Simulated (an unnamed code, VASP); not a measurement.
## One calculation of CaF2, two programs

Contents of INCAR:

```
SYSTEM = CaF2
PREC = Accurate
ENCUT = 600
EDIFF = 1E-6
ISMEAR = -1
SIGMA = 0.02
LREAL = .False.
LASPH = .True.
NELM = 120
ALGO = Normal
ISIF = 2
LWAVE = .False.
LCHARG = .False.
GGA = PS
NBANDS = 19
GGA_COMPAT = .False.
```

File KPOINTS:

```
regular mesh
0
Gamma
  8 8 8
  0 0 0
```

The input POSCAR:

```
CaF2
1.0
    0.0000000000      2.7848175212      2.7848175212
    2.7848175212      0.0000000000      2.7848175212
    2.7848175212      2.7848175212      0.0000000000
Ca F
1 2
Direct
    0.0000000000      0.0000000000      0.0000000000
    0.2500000000      0.2500000000      0.2500000000
    0.7500000000      0.7500000000      0.7500000000
```

Input for the unnamed code:

```yaml
crystal:
  lattice:
    - [0.0, 2.7848175212, 2.7848175212]
    - [2.7848175212, 0.0, 2.7848175212]
    - [2.7848175212, 2.7848175212, 0.0]
  atoms:
    - { symbol: Ca, position: [0.0, 0.0, 0.0] }
    - { symbol: F, position: [0.25, 0.25, 0.25] }
    - { symbol: F, position: [0.75, 0.75, 0.75] }
kpoints:
  mp_grid: { grid: [8, 8, 8] }
  band_path:
    path:
      - [0.0, 0.0, 0.0]
      - [0.5, 0.0, 0.5]
      - [0.625, 0.25, 0.625]
      - [0.375, 0.375, 0.75]
      - [0.0, 0.0, 0.0]
      - [0.5, 0.5, 0.5]
      - [0.5, 0.25, 0.75]
      - [0.5, 0.0, 0.5]
    npoints: 5
scf:
  occupations: { method: fermi_dirac, width: 0.02 }
hamiltonian:
  xc: pbesol
  pseudopotentials: { kind: all_electron, lapw: { basis_error: 0.001 } }
output:
  forces: true
  stress: true
  eigenvalues: true
```

Change from the starting cell: volume scaled by 1.06.

Alike in both runs: task single point; functional PBEsol; k mesh 8 × 8 × 8; occupations fermi-dirac, width 0.02 eV; no spin polarisation.

```csv
,VASP,unnamed code
version,VASP 6.6.1,unnamed code
potentials or method,"VASP PAW PBE potentials, release 64 (Ca_sv, F), cutoff 600 eV","all-electron LAPW, scalar-relativistic"
```

|  | VASP | unnamed code | unnamed code less VASP |
| --- | --- | --- | --- |
| gap on the k mesh at the Fermi level (eV) | 6.77 | 6.78 | +0.010 |
| pressure (GPa) | -5.7 | -5.9 | -0.11 |

VASP's potentials were made for PBE, not for PBEsol. The unnamed code ran all-electron here, and VASP with PAW potentials.

Time and hardware:

- unnamed code: 9.9 s of wall time on 1 thread of an Arm Neoverse V1, started by `dft run input.yaml --threads 1 --pin off --max-ram 6144MiB --backend cpu --events-out ev --progress --plain --runs-dir out`.

Each time is that of a single run on a host shared with other jobs, which can slow it. A time includes anything else that the run computed. The unnamed code was a development build.
